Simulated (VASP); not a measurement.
Input of a VASP 6.6.1 run:

INCAR

```
ALGO = Normal
EDIFF = 1E-7
ENCUT = 520
GGA = PE
ISIF = 2
ISMEAR = 0
LASPH = True
LCHARG = True
LELF = True
LREAL = False
LVHAR = True
LWAVE = False
NBANDS = 32
NELM = 100
PREC = Accurate
SIGMA = 0.01
```

File KPOINTS:

```
k-points
0
Gamma
  9 9 9
```

The input POSCAR:

```
Bi2Te3
1.0
    2.2240699061      1.2840673589     10.6836059618
   -2.2240699061      1.2840673589     10.6836059618
    0.0000000000     -2.5681347179     10.6836059618
Bi Te
2 3
Direct
    0.3974180622      0.3974180622      0.3974180622
    0.6025819378      0.6025819378      0.6025819378
    0.0000000000      0.0000000000      0.0000000000
    0.2156238323      0.2156238323      0.2156238323
    0.7843761677      0.7843761677      0.7843761677
```

Potentials or basis: VASP PAW PBE potentials, release 64 (Bi_d, Te).

Launch:

```bash
$ cat potpaw_PBE.64/Bi_d/POTCAR potpaw_PBE.64/Te/POTCAR > POTCAR
$ mpirun -np 1 vasp_std > vasp.out
```

(1) What does it give for the pressure?

(2) Predict the largest force.

(3) Estimate the band gap on the k mesh.

Answers

(1) 0.0 GPa.

(2) 0.009 eV/Å.

(3) 0.51 eV.

Caveat: spin-orbit coupling is left out, which moves the levels of the heavy elements.

**Experimental background.**

“Vacancy and Antisite-Induced Ferromagnetism in Liquid-Phase Exfoliated Bi2Te3”, 2024, arxiv:2412.10539 quotes, for a bulk crystal of Bi2Te3: band gap 0.17 eV.

A measured gap of Bi2Te3 is 0.17 eV (quoted in “Vacancy and Antisite-Induced Ferromagnetism in Liquid-Phase Exfoliated Bi2Te3”, 2024, arxiv:2412.10539); the calculated 0.51 eV misses it by +0.34 eV. Spin-orbit coupling on Bi, Te is left out. The value is that of PBE on a finite k mesh, which can miss the band edges, without temperature or zero-point motion.
